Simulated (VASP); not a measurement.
Input of a VASP 6.6.1 run:

File INCAR:

```
SYSTEM = InSe
  ALGO = Normal
  EDIFF = 1E-6
  ENCUT = 520
  GGA = PE
  ISIF = 2
  ISMEAR = 0
  LASPH = .TRUE.
  LCHARG = .TRUE.
  LELF = .TRUE.
  LREAL = .FALSE.
  LVHAR = .TRUE.
  LWAVE = .FALSE.
  NBANDS = 48
  NELM = 100
  PREC = Accurate
  SIGMA = 0.02
```

Contents of KPOINTS:

```
k-points
0
G
  12 12 2
  0 0 0
```

File POSCAR:

```
InSe
1.0
    4.0768998811      0.0000000000      0.0000000000
   -2.0384499405      3.5306988658      0.0000000000
    0.0000000000      0.0000000000     17.9625618974
In Se
4 4
Direct
    0.3333333333      0.6666666667      0.1714289675
    0.6666666667      0.3333333333      0.6714289675
    0.3333333333      0.6666666667      0.3285710325
    0.6666666667      0.3333333333      0.8285710325
    0.3333333333      0.6666666667      0.6003162667
    0.6666666667      0.3333333333      0.1003162667
    0.3333333333      0.6666666667      0.8996837333
    0.6666666667      0.3333333333      0.3996837333
```

Potentials or basis: VASP PAW PBE potentials, release 64 (In_d, Se).

Run with:

```console
$ cat potpaw_PBE.64/In_d/POTCAR potpaw_PBE.64/Se/POTCAR > POTCAR
$ mpirun -np 1 vasp_std > vasp.out
```

(1) Predict the pressure.

(2) What does it give for the band gap on the k mesh?

(3) Estimate the largest force.

Results:

(1) 0.3 GPa.

(2) 0.59 eV.

(3) 0.011 eV/Å.

Caveat: spin-orbit coupling is left out, which moves the levels of the heavy elements; this functional lacks dispersion, which binds layers or chains, so the pressure and a relaxed spacing across them are unreliable.

The PBE single point behind this (8 atoms in its input) took 14 min of wall time on one MPI rank of Intel Xeon (Emerald Rapids). The host was shared, so the time is rough.
